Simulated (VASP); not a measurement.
# LuH3 in VASP: further runs, part 2 of 2

VASP 6.6.1.

### 5 Single point, PBEsol

Input file INCAR:

```
SYSTEM = LuH3
PREC     = Accurate       ! precision mode
ENCUT    = 520            ! plane-wave cutoff, eV
EDIFF    = 1E-7           ! SCF threshold, eV
ISMEAR   = -1             ! smearing method
SIGMA    = 0.15           ! smearing width, eV
LREAL    = .FALSE.        ! projectors in reciprocal space
LASPH    = .TRUE.         ! aspherical terms in the spheres
NELM     = 100            ! most SCF steps
ALGO     = Normal         ! electronic algorithm
ISIF     = 2              ! what is computed and relaxed
LWAVE    = .FALSE.        ! write WAVECAR
LCHARG   = .FALSE.        ! write CHGCAR
GGA      = PS             ! functional
NBANDS   = 22             ! bands
```

Input file KPOINTS:

```
regular mesh
0
G
  11 11 11
  0 0 0
```

Input file POSCAR:

```
LuH3
1.0
   -1.6740810000      1.6740810000      2.7822020000
    1.6740810000     -1.6740810000      2.7822020000
    1.6740810000      1.6740810000     -2.7822020000
Lu H
1 3
Direct
    0.0000000000      0.0000000000      0.0000000000
    0.7500000000      0.2574667833      0.5074667833
    0.2500000000      0.7500000000      0.5000000000
    0.5000000000      0.5000000000      0.0000000000
```

Potentials or basis: VASP PAW PBE potentials, release 64 (Lu, H).

Run with:

```sh
> cat potpaw_PBE.64/Lu/POTCAR potpaw_PBE.64/H/POTCAR > POTCAR
> mpirun -np 1 vasp_std > vasp.out
```

OUTCAR:

```text
SYSTEM = LuH3
   PREC = Accurate
   ENCUT = 520
   EDIFF = 1E-7
   ISMEAR = -1
   LREAL = .FALSE.
   LASPH = .TRUE.
   NELM = 100
   ISIF = 2
   GGA = PS

 ion  position               nearest neighbor table
   1  0.000  0.000  0.000-   2 2.16   3 2.18   3 2.18   3 2.18   3 2.18   2 2.18   2 2.18   2 2.20

   2  0.750  0.257  0.507-   1 2.16   1 2.18   1 2.18   1 2.20
   3  0.250  0.750  0.500-   1 2.18   1 2.18   1 2.18   1 2.18
   4  0.500  0.500  0.000-

  LATTYP: Found a body centered tetragonal cell.
 ALAT       =     3.3481620000
 C/A-ratio  =     1.6619279473

  Lattice vectors:

 A1 = (  -1.6740810000,   1.6740810000,   2.7822020000)
 A2 = (   1.6740810000,  -1.6740810000,   2.7822020000)
 A3 = (   1.6740810000,   1.6740810000,  -2.7822020000)

Analysis of symmetry for initial positions (statically):
=====================================================================
 Subroutine PRICEL returns:
 Original cell was already a primitive cell.

 Routine SETGRP: Setting up the symmetry group for a
 body centered tetragonal supercell.

 Subroutine GETGRP returns: Found  2 space group operations
 (whereof  2 operations were pure point group operations)
 out of a pool of 16 trial point group operations.

The static configuration has the point symmetry C_1h.

Analysis of symmetry for dynamics (positions and initial velocities):
=====================================================================
 Subroutine PRICEL returns:
 Original cell was already a primitive cell.

 Routine SETGRP: Setting up the symmetry group for a
 body centered tetragonal supercell.

 Subroutine GETGRP returns: Found  2 space group operations
 (whereof  2 operations were pure point group operations)
 out of a pool of 16 trial point group operations.

The dynamic configuration has the point symmetry C_1h.

 Subroutine INISYM returns: Found  2 space group operations
 (whereof  2 operations are pure point group operations),
 and found     1 'primitive' translations

----------------------------------------------------------------------------------------

                                     Primitive cell

  volume of cell :      31.1890

  direct lattice vectors                    reciprocal lattice vectors
    -1.674081000  1.674081000  2.782202000     0.000000000  0.298671331  0.179713766
     1.674081000 -1.674081000  2.782202000     0.298671331  0.000000000  0.179713766
     1.674081000  1.674081000 -2.782202000     0.298671331  0.298671331  0.000000000

  length of vectors
     3.653182497  3.653182497  3.653182497     0.348570799  0.348570799  0.422385047

  position of ions in fractional coordinates (direct lattice)
     0.000000000  0.000000000  0.000000000
     0.750000000  0.257466783  0.507466783
     0.250000000  0.750000000  0.500000000
     0.500000000  0.500000000  0.000000000

  ion indices of the primitive-cell ions
   primitive index   ion index
                 1           1
                 2           2
                 3           3
                 4           4

----------------------------------------------------------------------------------------

 KPOINTS: regular mesh

Automatic generation of k-mesh.
 Grid dimensions read from file:
 generate k-points for:   11   11   11

 Generating k-lattice:

  Cartesian coordinates                     Fractional coordinates (reciprocal lattice)
     0.000000000  0.027151939  0.016337615     0.090909091  0.000000000 -0.000000000
     0.027151939  0.000000000  0.016337615     0.000000000  0.090909091 -0.000000000
     0.027151939  0.027151939  0.000000000     0.000000000  0.000000000  0.090909091

  Length of vectors
     0.031688254  0.031688254  0.038398641

  Shift w.r.t. Gamma in fractional coordinates (k-lattice)
     0.000000000  0.000000000  0.000000000

 Subroutine IBZKPT returns following result:
 ===========================================

 Found    366 irreducible k-points:

 Following reciprocal coordinates:
            Coordinates               Weight
  0.000000  0.000000  0.000000      1.000000
  0.090909 -0.000000  0.000000      4.000000
 -0.000000  0.090909  0.000000      2.000000
  0.090909 -0.000000 -0.090909      2.000000
  0.181818 -0.000000  0.000000      4.000000
 -0.000000  0.181818  0.000000      2.000000
[... 16 lines left out ...]
  0.272727  0.090909  0.000000      4.000000
 -0.000000  0.363636 -0.090909      4.000000
 [... further k-points ...]
   k-points           NKPTS =    366   k-points in BZ     NKDIM =    366   number of bands    NBANDS=     22
   number of dos      NEDOS =    301   number of ions     NIONS =      4
   total plane-waves  NPLWV =  21952
   dimension x,y,z NGX =    28 NGY =   28 NGZ =   28
   dimension x,y,z NGXF=    56 NGYF=   56 NGZF=   56
   ions per type =               1   3
   NGX,Y,Z   is equivalent  to a cutoff of  12.74, 12.74, 12.74 a.u.
   NGXF,Y,Z  is equivalent  to a cutoff of  25.48, 25.48, 25.48 a.u.
 SYSTEM =  LuH3
   PREC   = accura    normal or accurate (medium, high low for compatibility)
   ISTART =      0    job   : 0-new  1-cont  2-samecut
   ICHARG =      2    charge: 1-file 2-atom 10-const
   ISPIN  =      1    spin polarized calculation?
   LNONCOLLINEAR =      F non collinear calculations
   LSORBIT =      F    spin-orbit coupling
   LASPH  =      T    aspherical Exc in radial PAW
   ENCUT  =  520.0 eV  38.22 Ry    6.18 a.u.   6.79  6.79  6.79*2*pi/ulx,y,z
   NELM   =    100;   NELMIN=  2; NELMDL= -5     # of ELM steps
   EDIFF  = 0.1E-06   stopping-criterion for ELM
   LREAL  =      F    real-space projection
   EDIFFG = 0.1E-05   stopping-criterion for IOM
   NSW    =      0    number of steps for IOM
   IBRION =     -1    ionic relax: 0-MD 1-quasi-New 2-CG
   NFREE  =      0    steps in history (QN), initial steepest desc. (CG)
   ISIF   =      2    stress and relaxation
   ISYM   =      2    0-nonsym 1-usesym 2-fastsym
   POTIM  = 0.5000    time-step for ionic-motion
   TEBEG  =    0.0;   TEEND  =   0.0 temperature during run
   PSTRESS=    0.0 pullay stress
   NELECT =      28.0000    total number of electrons
   NUPDOWN=      -1.0000    fix difference up-down
   EMIN   =  10.00;   EMAX   =-10.00  energy-range for DOS
   EFERMI =   0.00;   METHOD = LEGACY
   ISMEAR =    -1;   SIGMA  =   0.15  broadening in eV -4-tet -1-fermi 0-gaus
   EFERMI_NEDOS =   21; number of points for ismear=-14 and -15
   IALGO  =     38    algorithm
   IMIX   =      4    mixing-type and parameters
     AMIX     =   0.40;   BMIX     =  1.00
     AMIX_MAG =   1.60;   BMIX_MAG =  1.00
  volume/ion in A,a.u.               =       7.80        52.62
  Fermi-wavevector in a.u.,A,eV,Ry     =   1.579284  2.984415 33.934819  2.494139
  Thomas-Fermi vector in A             =   2.679687
   LORBIT       =      0    0 simple, 1 ext, 2 COOP (PROOUT), +10 PAW based schemes
   GGA     = PS    functional components
   LHFCALC =     F    Hartree Fock is set to
   AEXX    =    0.0000 exact exchange contribution
   IVDW    =     0    specifies the selected vdW correction
   LEPSILON=     F    determine dielectric tensor
   LRPA    =     F    only Hartree local field effects (RPA)
 non-spin polarized calculation
  energy-cutoff  :      520.00
  volume of cell :       31.19
 maximum number of plane-waves:       862
   NGX = 13   NGY = 13   NGZ = 13

 number of electron      27.9999996 magnetization

 Free energy of the ion-electron system (eV)
  ---------------------------------------------------
  ext. energy  EPLUGINS =         0.00000000
  ---------------------------------------------------
  free energy    TOTEN  =       -17.05444799 eV

  energy without entropy =      -17.03920988  energy(sigma->0) =      -17.04682893

 E-fermi :   3.5200     XC(G=0): -11.7929

 val. band max:        3.4564047197   @ k =   0.0000   0.4545   0.0000
 cond. band min:       3.5284970866   @ k =  -0.0909   0.0909   0.0000
 fundamental gap:      0.0720923669
 Fermi energy:         3.5199749317

 k-point     1 :       0.0000    0.0000    0.0000
  band No.  band energies     occupation
      1     -53.0709      2.00000
      2     -23.6302      2.00000
      3     -23.5447      2.00000
      4     -23.5446      2.00000
      5      -7.4147      2.00000
      6      -2.1171      2.00000
[... 574 lines left out ...]
      6      -2.1190      2.00000
[... 14 lines left out ...]
     21      16.0679      0.00000
     22      16.9880      0.00000

 [... further k-points ...]

------------------------ aborting loop because EDIFF is reached ----------------------------------------

  FORCE on cell =-STRESS in cart. coord.  units (eV):
  Direction    XX          YY          ZZ          XY          YZ          ZX
  --------------------------------------------------------------------------------------
  -------------------------------------------------------------------------------------
  Total       -0.4355433     -0.4405353     -0.6041521      0.0000000      0.0000000      0.0261041
  in kB      -22.3738320    -22.6302667    -31.0352550      0.0000000      0.0000000      1.3409665
  external PRESSURE =     -25.3464512 kB  Pullay stress =       0.0000000 kB

 VOLUME and BASIS-vectors are now :
 -----------------------------------------------------------------------------
  energy-cutoff  :      520.00
  volume of cell :       31.19
      direct lattice vectors                 reciprocal lattice vectors
    -1.674081000  1.674081000  2.782202000     0.000000000  0.298671331  0.179713766
     1.674081000 -1.674081000  2.782202000     0.298671331  0.000000000  0.179713766
     1.674081000  1.674081000 -2.782202000     0.298671331  0.298671331  0.000000000

 POSITION                                       TOTAL-FORCE (eV/Angst)
 -----------------------------------------------------------------------------------
      0.00000      0.00000      0.00000         0.053374      0.000000      0.002933
      0.02500      1.67408      1.39110        -0.099203     -0.000000     -0.002810
      1.67408      0.00000      1.39110         0.015001      0.000000      0.000246
      0.00000      0.00000      2.78220         0.030828      0.000000     -0.000369
 -----------------------------------------------------------------------------------
    total drift:                               -0.000020     -0.000000     -0.000001

  FREE ENERGIE OF THE ION-ELECTRON SYSTEM (eV)
  ---------------------------------------------------
  free  energy   TOTEN  =       -17.0544479922 eV

  energy  without entropy=      -17.0392098762  energy(sigma->0) =      -17.04682893
```

It took 6.4 min on 1 thread of Intel Xeon Platinum 8375C at 2.90GHz (Ice Lake), shared host; peak memory 0.37 GiB.

What came out:

* Free energy: -17.0544 eV
* Pressure: -2.5 GPa
* Largest force: 0.099 eV/Å
* Band gap on the k mesh: zero (band 14 reaches 3.55 eV, above the bottom of band 15 at 3.45 eV)

Forces on the atoms (eV/Å):
```
Lu   0.053  0.000  0.003
H   -0.099  0.000 -0.003
H    0.015  0.000  0.000
H    0.031  0.000  0.000
```

Caveat: the PAW data sets were made with another functional, which shifts forces and pressure a little; spin-orbit coupling is left out, which moves the levels of the heavy elements.

### 6 Single point, PBEsol

Input file INCAR:

```
ALGO = Normal
EDIFF = 1E-7
ENCUT = 520
GGA = PS
ISIF = 2
ISMEAR = -1
LASPH = True
LCHARG = False
LREAL = False
LWAVE = False
NBANDS = 22
NELM = 60
PREC = Accurate
SIGMA = 0.15
```

Input file KPOINTS:

```
k-points
0
Gamma
  11 11 11
```

POSCAR, as its differences from that of step 5:

```diff
@@ -9,3 +9,3 @@
     0.0000000000      0.0000000000      0.0000000000
-    0.7500000000      0.2574667833      0.5074667833
+    0.7500000000      0.2649335665      0.5149335665
     0.2500000000      0.7500000000      0.5000000000
```

Potentials or basis: VASP PAW PBE potentials, release 64 (Lu, H).

Run with:

```sh
> cat potpaw_PBE.64/Lu/POTCAR potpaw_PBE.64/H/POTCAR > POTCAR
> mpirun -np 1 vasp_std > vasp.out
```

It took 5.8 min on 1 thread of Intel Xeon Platinum 8375C at 2.90GHz (Ice Lake), shared host; peak memory 0.37 GiB.

The run converged. Its results:

| Property | Result |
| --- | --- |
| Free energy | -17.0507 eV |
| Pressure | -2.5 GPa |
| Largest force | 0.199 eV/Å |
| Band gap on the k mesh | zero (band 14 reaches 3.55 eV, above the bottom of band 15 at 3.45 eV) |

Forces in eV/Å, atoms in the order of the input:
```
Lu   0.107  0.000  0.012
H   -0.199  0.000 -0.011
H    0.030  0.000  0.001
H    0.062  0.000 -0.001
```

Stress tensor (GPa, compression positive):
```
-2.18  0.00  0.27
 0.00 -2.28  0.00
 0.27  0.00 -3.06
```

Levels at points of the mesh, in eV from the Fermi level:
```
           k point  band 11  band 12  band 13  band 14  band 15  band 16  band 17  band 18
(0.00, 0.00, 0.00)    -5.28    -5.28    -0.61    -0.11     0.14     1.38     1.40     4.68
```

Caveat: the PAW data sets were made with another functional, which shifts forces and pressure a little; spin-orbit coupling is left out, which moves the levels of the heavy elements.
